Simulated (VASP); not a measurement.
Wanted: the native input for a VASP 6.6.1 run.

```
Task                   : single point
Functional             : PBE
Dispersion             : D3(BJ)
Potentials or basis    : VASP PAW PBE potentials, release 64 (Pd, S)
Cutoff                 : 400 eV
k mesh                 : 9 × 9 × 1
Occupations            : gaussian, width 0.02 eV
Spin                   : no spin polarisation
Dipole correction      : yes
Further INCAR settings : ALGO = Normal; EDIFF = 1e-06; NBANDS = 18; NELMDL = -8
```

The structure of PdS2 lies in POSCAR:

```
PdS2
1.0
    3.3191534400      0.0000000000      0.0000000000
   -1.6595767200      2.8744711981      0.0000000000
    0.0000000000      0.0000000000     32.0000000000
Pd S
1 2
Direct
    0.0000000000      0.0000000000      0.5000000000
    0.3333333333      0.6666666667      0.5439871360
    0.6666666667      0.3333333333      0.4560128640
```

One way to write it, as run:

INCAR

```
PREC     = Accurate       # precision mode
ENCUT    = 400            # plane-wave cutoff, eV
EDIFF    = 1E-6           # SCF threshold, eV
ISMEAR   = 0              # smearing method
SIGMA    = 0.02           # smearing width, eV
LREAL    = F              # projectors in reciprocal space
LASPH    = T              # aspherical terms in the spheres
NELM     = 120            # most SCF steps
ALGO     = Normal         # electronic algorithm
ISIF     = 2              # what is computed and relaxed
LWAVE    = F              # write WAVECAR
LCHARG   = F              # write CHGCAR
LDIPOL   = T            
IDIPOL   = 3            
DIPOL    = 0.5 0.5 0.500
GGA      = PE             # functional
IVDW     = 12             # dispersion correction
NBANDS   = 18             # bands
GGA_COMPAT= F            
NELMDL   = -8
```

KPOINTS

```
regular mesh
0
Gamma
  9 9 1
```

Potentials or basis: VASP PAW PBE potentials, release 64 (Pd, S).

Launch:

```bash
$ cat potpaw_PBE.64/Pd/POTCAR potpaw_PBE.64/S/POTCAR > POTCAR
$ mpirun -np 1 vasp_std > vasp.out
```

Results of the run:

```yaml
Largest_force: 0.375 eV/Å
Band_gap_on_the_k_mesh: 0.55 eV (least direct gap 1.00 eV)
Dispersion_energy_per_atom: -0.287 eV
```

It took 2.2 min on 1 thread of Intel(R) Xeon(R) Processor (Emerald Rapids), on a shared host, peak memory 0.32 GiB.
